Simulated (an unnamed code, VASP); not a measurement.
# One calculation of Mg2C, two programs

```
CELL_PARAMETERS angstrom
0.00000 2.73751 2.71184
2.73751 0.00000 2.71184
2.73751 2.73751 0.00000
ATOMIC_POSITIONS crystal
C 0.00000 0.00000 0.00000
Mg 0.25000 0.25000 0.25000
Mg 0.75000 0.75000 0.75000
```

Change from the starting cell: epitaxial_xy strain +1.0%.

Alike in both runs: task single point; functional HSE06; k mesh 6 × 6 × 6; no spin polarisation.

|  | VASP | unnamed code |
| --- | --- | --- |
| version | VASP 6.6.1 | unnamed code |
| potentials or method | VASP PAW PBE potentials, release 64 (C, Mg) | plane waves, PAW |
| plane-wave cutoff (eV) | 520 | 420 |
| occupations | gaussian, width 0.01 eV | fixed |
| valence electrons in the cell | 8 | 24 |

```tsv
	VASP	unnamed code	unnamed code less VASP
gap on the k mesh at the Fermi level (eV)	1.33	1.34	+0.006
pressure (GPa)	-2.5	-2.3	+0.18
traceless stress, the component that is largest in VASP (GPa)	1.83	1.83	-0.005
```

VASP's potentials hold 8 valence electrons a cell and the unnamed code's 24, so a difference there can come from the potentials and not from the codes. The unnamed code's warnings: stress exchange threshold loose, stress scf threshold loose.

How long it took:

|  | VASP | unnamed code |
| --- | --- | --- |
| wall time | not given | 155 s |
| run on | 1 core | 4 threads |
| processor | Intel Xeon 6975P-C (Granite Rapids) | not recorded |
| launch command | `mpirun -np 1 vasp_std > vasp.out` | `dft run input.yaml --threads 4 --pin off --max-ram 3686MiB --backend cpu --events-out ev --progress --plain --runs-dir out` |

Each run was timed once on a host shared with other jobs, which can slow it. A run may also have computed things that aren't shown. The unnamed code was a development build.
